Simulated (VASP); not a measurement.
# Rh (P2_1/m) in VASP: notebook

Rh is run at these levels: PBEsol; tasks: single point.

Everything below comes from runs of VASP 6.6.1. Logs are shortened: lines on timing, memory, paths and dates and some standing lists are left out, and cuts for length are marked.

## (1) The cell of the first run

It takes space group P2_1/m (No. 11, monoclinic). The conventional cell has a = 2.713 Å, b = 4.428 Å, c = 2.731 Å, α = 90.00°, β = 119.35°, γ = 90.00°. Within 3.6 Å of Rh (site symmetry m) lie 12 Rh at 2.71 to 2.75 Å.

## (2) Single point, PBEsol (strain +0.0150 x Voigt [0, 0, 0, 0, 0, 1])

Input file INCAR:

```
SYSTEM = Rh
PREC = Accurate
ENCUT = 520
EDIFF = 1E-6
ISMEAR = 0
SIGMA = 0.15
LREAL = .FALSE.
LASPH = .TRUE.
NELM = 100
ALGO = Fast
ISIF = 2
LWAVE = .FALSE.
LCHARG = .FALSE.
GGA = PS
NBANDS = 22
```

Input file KPOINTS:

```
Automatic mesh
0
G
  18 18 12
  0 0 0
```

Input file POSCAR:

```
Rh
1.0
    2.7309790422      0.0204823428      0.0000000000
   -1.3477512919      2.3548560564      0.0000000000
    0.0000000000      0.0000000000      4.4284890000
Rh
2
Direct
    0.6666666667      0.3333333333      0.7500000000
    0.3333333333      0.6666666667      0.2500000000
```

Potentials or basis: VASP PAW PBE potentials, release 64 (Rh_pv).

Run with:

```console
$ cat potpaw_PBE.64/Rh_pv/POTCAR > POTCAR
$ mpirun -np 1 vasp_std > vasp.out
```

OUTCAR:

```text
SYSTEM = Rh
   PREC = Accurate
   ENCUT = 520
   EDIFF = 1E-6
   ISMEAR = 0
   LREAL = .FALSE.
   LASPH = .TRUE.
   NELM = 100
   ISIF = 2
   GGA = PS

 ion  position               nearest neighbor table
   1  0.667  0.333  0.750-   2 2.71   2 2.71   2 2.72   2 2.72   2 2.72   2 2.72
   2  0.333  0.667  0.250-   1 2.71   1 2.71   1 2.72   1 2.72   1 2.72   1 2.72

  Warning from LATTYP: Monoclinic adjustment (A1->A3, A2->A1, A3->A2)!
  LATTYP: Found a simple monoclinic cell.
 ALAT       =     2.7132601407
 B/A-ratio  =     1.6321652810
 C/A-ratio  =     1.0065587921
 COS(beta)  =    -0.4902045493

  Lattice vectors:

 A1 = (  -1.3477512919,   2.3548560564,   0.0000000000)
 A2 = (   0.0000000000,   0.0000000000,   4.4284890000)
 A3 = (   2.7309790422,   0.0204823428,   0.0000000000)

Analysis of symmetry for initial positions (statically):
=====================================================================
 Subroutine PRICEL returns:
 Original cell was already a primitive cell.

 Routine SETGRP: Setting up the symmetry group for a
 simple monoclinic supercell.

 Subroutine GETGRP returns: Found  4 space group operations
 (whereof  2 operations were pure point group operations)
 out of a pool of  4 trial point group operations.

The static configuration has the point symmetry S_2 .
 The point group associated with its full space group is C_2h.

Analysis of symmetry for dynamics (positions and initial velocities):
=====================================================================
 Subroutine PRICEL returns:
 Original cell was already a primitive cell.

 Routine SETGRP: Setting up the symmetry group for a
 simple monoclinic supercell.

 Subroutine GETGRP returns: Found  4 space group operations
 (whereof  2 operations were pure point group operations)
 out of a pool of  4 trial point group operations.

The dynamic configuration has the point symmetry S_2 .
 The point group associated with its full space group is C_2h.

 Subroutine INISYM returns: Found  4 space group operations
 (whereof  2 operations are pure point group operations),
 and found     1 'primitive' translations

----------------------------------------------------------------------------------------

                                     Primitive cell

  volume of cell :      28.6021

  direct lattice vectors                    reciprocal lattice vectors
     2.730979042  0.020482343  0.000000000     0.364604000  0.208673269  0.000000000
    -1.347751292  2.354856056  0.000000000    -0.003171295  0.422839383  0.000000000
     0.000000000  0.000000000  4.428489000     0.000000000  0.000000000  0.225810655

  length of vectors
     2.731055850  2.713260141  4.428489000     0.420095953  0.422851275  0.225810655

  position of ions in fractional coordinates (direct lattice)
     0.666666667  0.333333333  0.750000000
     0.333333333  0.666666667  0.250000000

  ion indices of the primitive-cell ions
   primitive index   ion index
                 1           1
                 2           2

----------------------------------------------------------------------------------------

 KPOINTS: Automatic mesh

Automatic generation of k-mesh.
 Grid dimensions read from file:
 generate k-points for:   18   18   12

 Generating k-lattice:

  Cartesian coordinates                     Fractional coordinates (reciprocal lattice)
     0.020255778  0.011592959  0.000000000     0.055555556  0.000000000  0.000000000
    -0.000176183  0.023491077  0.000000000     0.000000000  0.055555556  0.000000000
     0.000000000  0.000000000  0.018817555     0.000000000  0.000000000  0.083333333

  Length of vectors
     0.023338664  0.023491738  0.018817555

  Shift w.r.t. Gamma in fractional coordinates (k-lattice)
     0.000000000  0.000000000  0.000000000

 Subroutine IBZKPT returns following result:
 ===========================================

 Found   1148 irreducible k-points:

 Following reciprocal coordinates:
            Coordinates               Weight
  0.000000  0.000000  0.000000      1.000000
  0.055556 -0.000000  0.000000      2.000000
  0.111111 -0.000000  0.000000      2.000000
  0.166667 -0.000000  0.000000      2.000000
  0.222222 -0.000000  0.000000      2.000000
  0.277778  0.000000  0.000000      2.000000
[... 16 lines left out ...]
 -0.333333  0.055556  0.000000      2.000000
 -0.277778  0.055556  0.000000      2.000000
 [... further k-points ...]
   k-points           NKPTS =   1148   k-points in BZ     NKDIM =   1148   number of bands    NBANDS=     22
   number of dos      NEDOS =    301   number of ions     NIONS =      2
   total plane-waves  NPLWV =  14400
   dimension x,y,z NGX =    20 NGY =   20 NGZ =   36
   dimension x,y,z NGXF=    40 NGYF=   40 NGZF=   72
   ions per type =               2
   NGX,Y,Z   is equivalent  to a cutoff of  12.17, 12.25, 13.51 a.u.
   NGXF,Y,Z  is equivalent  to a cutoff of  24.35, 24.51, 27.03 a.u.
 SYSTEM =  Rh
   PREC   = accura    normal or accurate (medium, high low for compatibility)
   ISTART =      0    job   : 0-new  1-cont  2-samecut
   ICHARG =      2    charge: 1-file 2-atom 10-const
   ISPIN  =      1    spin polarized calculation?
   LNONCOLLINEAR =      F non collinear calculations
   LSORBIT =      F    spin-orbit coupling
   LASPH  =      T    aspherical Exc in radial PAW
   ENCUT  =  520.0 eV  38.22 Ry    6.18 a.u.   5.08  5.04  8.23*2*pi/ulx,y,z
   NELM   =    100;   NELMIN=  2; NELMDL= -5     # of ELM steps
   EDIFF  = 0.1E-05   stopping-criterion for ELM
   LREAL  =      F    real-space projection
   EDIFFG = 0.1E-04   stopping-criterion for IOM
   NSW    =      0    number of steps for IOM
   IBRION =     -1    ionic relax: 0-MD 1-quasi-New 2-CG
   NFREE  =      0    steps in history (QN), initial steepest desc. (CG)
   ISIF   =      2    stress and relaxation
   ISYM   =      2    0-nonsym 1-usesym 2-fastsym
   POTIM  = 0.5000    time-step for ionic-motion
   TEBEG  =    0.0;   TEEND  =   0.0 temperature during run
   PSTRESS=    0.0 pullay stress
   NELECT =      30.0000    total number of electrons
   NUPDOWN=      -1.0000    fix difference up-down
   EMIN   =  10.00;   EMAX   =-10.00  energy-range for DOS
   EFERMI =   0.00;   METHOD = LEGACY
   ISMEAR =     0;   SIGMA  =   0.15  broadening in eV -4-tet -1-fermi 0-gaus
   EFERMI_NEDOS =   21; number of points for ismear=-14 and -15
   IALGO  =     68    algorithm
   IMIX   =      4    mixing-type and parameters
     AMIX     =   0.40;   BMIX     =  1.00
     AMIX_MAG =   1.60;   BMIX_MAG =  1.00
  volume/ion in A,a.u.               =      14.30        96.51
  Fermi-wavevector in a.u.,A,eV,Ry     =   1.663345  3.143267 37.643478  2.766718
  Thomas-Fermi vector in A             =   2.750079
   LORBIT       =      0    0 simple, 1 ext, 2 COOP (PROOUT), +10 PAW based schemes
   GGA     = PS    functional components
   LHFCALC =     F    Hartree Fock is set to
   AEXX    =    0.0000 exact exchange contribution
   IVDW    =     0    specifies the selected vdW correction
   LEPSILON=     F    determine dielectric tensor
   LRPA    =     F    only Hartree local field effects (RPA)
 non-spin polarized calculation
 RMM-DIIS sequential band-by-band and
 Gauss-broadening in eV      SIGMA  =   0.15
  energy-cutoff  :      520.00
  volume of cell :       28.60
 maximum number of plane-waves:       786
   NGX = 11   NGY = 11   NGZ = 17

 number of electron      30.0000007 magnetization

 Free energy of the ion-electron system (eV)
  ---------------------------------------------------
  ext. energy  EPLUGINS =         0.00000000
  ---------------------------------------------------
  free energy    TOTEN  =       -16.14394196 eV

  energy without entropy =      -16.10573545  energy(sigma->0) =      -16.12483870

 E-fermi :  11.1323     XC(G=0): -13.9643

 val. band max:       11.1305109326   @ k =   0.1111   0.2222   0.5000
 cond. band min:      11.1323795241   @ k =   0.3889   0.3333   0.3333
 fundamental gap:      0.0018685915
 Fermi energy:        11.1322587376

 k-point     1 :       0.0000    0.0000    0.0000
  band No.  band energies     occupation
      1     -35.8690      2.00000
      2     -35.2946      2.00000
      3     -35.2910      2.00000
      4     -35.2156      2.00000
      5     -35.2016      2.00000
      6     -35.1975      2.00000
[... 14 lines left out ...]
     21      29.1161      0.00000
     22      29.7250      0.00000

 k-point     2 :       0.0556   -0.0000    0.0000
  band No.  band energies     occupation
      1     -35.8628      2.00000
      2     -35.3085      2.00000
      3     -35.2956      2.00000
      4     -35.2182      2.00000
      5     -35.2161      2.00000
      6     -35.1998      2.00000
[... 14 lines left out ...]
     21      29.2373      0.00000
     22      29.7859      0.00000

 k-point     3 :       0.1111   -0.0000    0.0000
  band No.  band energies     occupation
      1     -35.8447      2.00000
      2     -35.3491      2.00000
      3     -35.3082      2.00000
      4     -35.2580      2.00000
      5     -35.2259      2.00000
      6     -35.2062      2.00000
[... 14 lines left out ...]
     21      29.5602      0.00000
     22      29.6734      0.00000

 k-point     4 :       0.1667   -0.0000    0.0000
  band No.  band energies     occupation
      1     -35.8158      2.00000
      2     -35.4113      2.00000
      3     -35.3274      2.00000
      4     -35.3213      2.00000
      5     -35.2390      2.00000
      6     -35.2163      2.00000
[... 14 lines left out ...]
     21      29.5265      0.00000
     22      29.8130      0.00000

 k-point     5 :       0.2222   -0.0000    0.0000
  band No.  band energies     occupation
      1     -35.7781      2.00000
      2     -35.4877      2.00000
      3     -35.3984      2.00000
      4     -35.3498      2.00000
      5     -35.2572      2.00000
      6     -35.2291      2.00000
[... 417 lines left out ...]
 k-point    22 :      -0.3889    0.0556    0.0000
  band No.  band energies     occupation
      1     -35.6779      2.00000
      2     -35.6606      2.00000
      3     -35.5881      2.00000
      4     -35.4094      2.00000
      5     -35.3241      2.00000
      6     -35.2717      2.00000
[... 14 lines left out ...]
     21      25.0819      0.00000
     22      26.4755      0.00000

 k-point    23 :      -0.3333    0.0556    0.0000
  band No.  band energies     occupation
      1     -35.7067      2.00000
      2     -35.6090      2.00000
      3     -35.5257      2.00000
      4     -35.3864      2.00000
      5     -35.2957      2.00000
      6     -35.2585      2.00000
[... 14 lines left out ...]
     21      26.1209      0.00000
     22      27.3324      0.00000

 k-point    24 :      -0.2778    0.0556    0.0000
  band No.  band energies     occupation
      1     -35.7523      2.00000
      2     -35.5306      2.00000
      3     -35.4539      2.00000
      4     -35.3591      2.00000
      5     -35.2703      2.00000
      6     -35.2437      2.00000
[... 14 lines left out ...]
     21      27.2669      0.00000
     22      28.3159      0.00000

 [... further k-points ...]

------------------------ aborting loop because EDIFF is reached ----------------------------------------

  FORCE on cell =-STRESS in cart. coord.  units (eV):
  Direction    XX          YY          ZZ          XY          YZ          ZX
  --------------------------------------------------------------------------------------
  -------------------------------------------------------------------------------------
  Total       -2.3199474     -2.3042080     -2.6379558     -0.3521960      0.0000000      0.0000000
  in kB     -129.9541671   -129.0725122   -147.7677251    -19.7286100      0.0000000      0.0000000
  external PRESSURE =    -135.5981348 kB  Pullay stress =       0.0000000 kB

 VOLUME and BASIS-vectors are now :
 -----------------------------------------------------------------------------
  energy-cutoff  :      520.00
  volume of cell :       28.60
      direct lattice vectors                 reciprocal lattice vectors
     2.730979042  0.020482343  0.000000000     0.364604000  0.208673269  0.000000000
    -1.347751292  2.354856056  0.000000000    -0.003171295  0.422839383  0.000000000
     0.000000000  0.000000000  4.428489000     0.000000000  0.000000000  0.225810655

 POSITION                                       TOTAL-FORCE (eV/Angst)
 -----------------------------------------------------------------------------------
      1.37140      0.79861      3.32137         0.026678     -0.000253      0.000000
      0.01183      1.57673      1.10712        -0.026678      0.000253     -0.000000
 -----------------------------------------------------------------------------------
    total drift:                                0.000000     -0.000000      0.000000

  FREE ENERGIE OF THE ION-ELECTRON SYSTEM (eV)
  ---------------------------------------------------
  free  energy   TOTEN  =       -16.1439419599 eV

  energy  without entropy=      -16.1057354455  energy(sigma->0) =      -16.12483870
```

Wall time 3.4 min (1 thread of Intel Xeon 6975P-C (Granite Rapids), shared host); peak memory 0.6 GiB.

What came out:

| Quantity | Value |
| --- | --- |
| Free energy | -16.1439 eV |
| Pressure | -13.6 GPa |
| Largest force | 0.027 eV/Å |
| Band gap on the k mesh | zero (bands 15 and 16 overlap by 2.30 eV) |

Forces on the atoms (eV/Å):
```
Rh   0.027  0.000  0.000
Rh  -0.027  0.000  0.000
```

Caveat: the cell differs from its parent crystal (strain +0.0150 x Voigt [0, 0, 0, 0, 0, 1]); the cell stands under tension; the PAW data sets were made with another functional, which shifts forces and pressure a little.

## (3) Single point, PBEsol (strain +0.0050 x Voigt [0, 0, 0, 0, 0, 1])

Input file INCAR:

```
SYSTEM = Rh
  ALGO = Fast
  EDIFF = 1E-6
  ENCUT = 520
  GGA = PS
  ISIF = 2
  ISMEAR = 0
  LASPH = .True.
  LCHARG = .False.
  LREAL = .False.
  LWAVE = .False.
  NBANDS = 22
  NELM = 100
  PREC = Accurate
  SIGMA = 0.15
```

Input file KPOINTS:

```
k-points
0
Gamma
  18 18 12
  0 0 0
```

Input file POSCAR:

```
Rh
1.0
    2.7309790422      0.0068274476      0.0000000000
   -1.3595767780      2.3616835040      0.0000000000
    0.0000000000      0.0000000000      4.4284890000
Rh
2
Direct
    0.6666666667      0.3333333333      0.7500000000
    0.3333333333      0.6666666667      0.2500000000
```

Potentials or basis: VASP PAW PBE potentials, release 64 (Rh_pv).

Run with:

```console
$ cat potpaw_PBE.64/Rh_pv/POTCAR > POTCAR
$ mpirun -np 1 vasp_std > vasp.out
```

Run time: 3.4 min. Hardware: 1 thread of Intel Xeon 6975P-C (Granite Rapids), shared host; peak memory 0.6 GiB.

Results (log left out):

| Item | Value |
| --- | --- |
| Free energy | -16.1462 eV |
| Pressure | -13.6 GPa |
| Largest force | 0.009 eV/Å |
| Band gap on the k mesh | zero (bands 15 and 16 overlap by 2.29 eV) |

Forces in eV/Å, atoms in the order of the input:
```
Rh   0.009  0.000  0.000
Rh  -0.009  0.000  0.000
```

Stress tensor (GPa, compression positive):
```
-13.03  -0.66   0.00
 -0.66 -13.02   0.00
  0.00   0.00 -14.78
```

Levels at points of the mesh, in eV from the Fermi level:
```csv
k point,band 12,band 13,band 14,band 15,band 16,band 17,band 18,band 19
"(0.00, 0.00, 0.00)",-2.41,-2.34,-1.79,-1.78,0.13,0.14,0.67,8.16
"(0.50, 0.00, 0.00)",-2.16,-2.08,0.41,0.59,0.69,2.87,4.88,9.94
"(0.00, 0.50, 0.00)",-2.14,-2.07,0.42,0.59,0.70,2.89,4.91,9.98
"(0.50, 0.50, 0.00)",-2.11,-2.05,0.42,0.58,0.71,2.91,4.94,10.02
"(0.00, 0.00, 0.50)",-3.00,-2.93,-2.93,-0.42,-0.42,-0.40,-0.40,14.59
"(0.50, 0.00, 0.50)",-1.55,-0.30,-0.30,0.58,0.58,2.54,2.54,8.87
"(0.00, 0.50, 0.50)",-1.57,-0.29,-0.29,0.59,0.59,2.57,2.57,8.92
"(0.50, 0.50, 0.50)",-1.59,-0.29,-0.29,0.59,0.59,2.59,2.59,8.96
```

Caveat: the cell differs from its parent crystal (strain +0.0050 x Voigt [0, 0, 0, 0, 0, 1]); the cell stands under tension; the PAW data sets were made with another functional, which shifts forces and pressure a little.
